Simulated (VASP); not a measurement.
The system is TaTl6.

```
Ta Tl
1.0
    -4.12451    4.12451    4.12451
     4.12451   -4.12451    4.12451
     4.12451    4.12451   -4.12451
Ta Tl
1 6
Direct
  0.00000 0.00000 0.00000
  0.71067 0.71067 0.00000
  0.28933 0.28933 0.00000
  0.00000 0.28933 0.28933
  0.00000 0.71067 0.71067
  0.71067 0.00000 0.71067
  0.28933 0.00000 0.28933
```

The cell was generated, and may not be a known phase.

| Quantity | Value |
| --- | --- |
| Program | VASP 6.6.1 |
| Task | relaxation of cell and atoms |
| Functional | PBE |
| Potentials or basis | VASP PAW PBE potentials, release 64 (Ta_pv, Tl_d) |
| Cutoff | 600 eV |
| k mesh | 4 × 4 × 4 |
| Occupations | gaussian, width 0.1 eV |
| Spin | no spin polarisation |

At the start: pressure 13.8 GPa; volume 40.09 Å³/atom.

**Question.** Where does the relaxation end?

**Answer.** Over 12 steps the energy falls by 792.3 meV/atom and the volume is 42.17 Å³/atom (+5.2 %); space group Im-3m (No. 229, to 0.1 Å) before and after.

The path:
```csv
step,energy change (eV),largest force (eV/Å),pressure (GPa),volume (Å³)
1,0.0000,6.4831,13.82,280.66
2,-2.8503,0.6918,-3.55,445.87
3,-4.8348,0.4507,-1.73,355.66
4,-4.8501,0.5468,-1.50,352.21
5,-4.8558,0.6930,-1.16,347.65
6,-5.0859,0.6857,-0.97,333.22
7,-5.5143,0.3772,0.57,292.34
8,-5.5131,0.2378,1.01,286.28
9,-5.5172,0.3157,0.77,289.30
10,-5.5232,0.3462,-0.25,295.74
11,-5.5440,0.0340,0.20,292.69
12,-5.5460,0.0021,0.00,295.21
```

Final structure:
```xyz
7
Lattice="-4.1946 4.1946 4.1946 4.1946 -4.1946 4.1946 4.1946 4.1946 -4.1946" Properties=species:S:1:pos:R:3 pbc="T T T"
Ta    0.0000    0.0000    0.0000
Tl    0.0000    0.0000    5.6492
Tl    0.0000    0.0000    2.7400
Tl    2.7400    0.0000    0.0000
Tl    5.6492    0.0000    0.0000
Tl    0.0000    5.6492    0.0000
Tl    0.0000    2.7400    0.0000
```

Cost: the PBE cell relaxation behind this (7 atoms in its input) took 25 min on one MPI rank of AMD EPYC 9R14 (Zen 4). Command: `mpirun -np 1 vasp_std > vasp.out`. The host was shared with other jobs, which can slow a run.
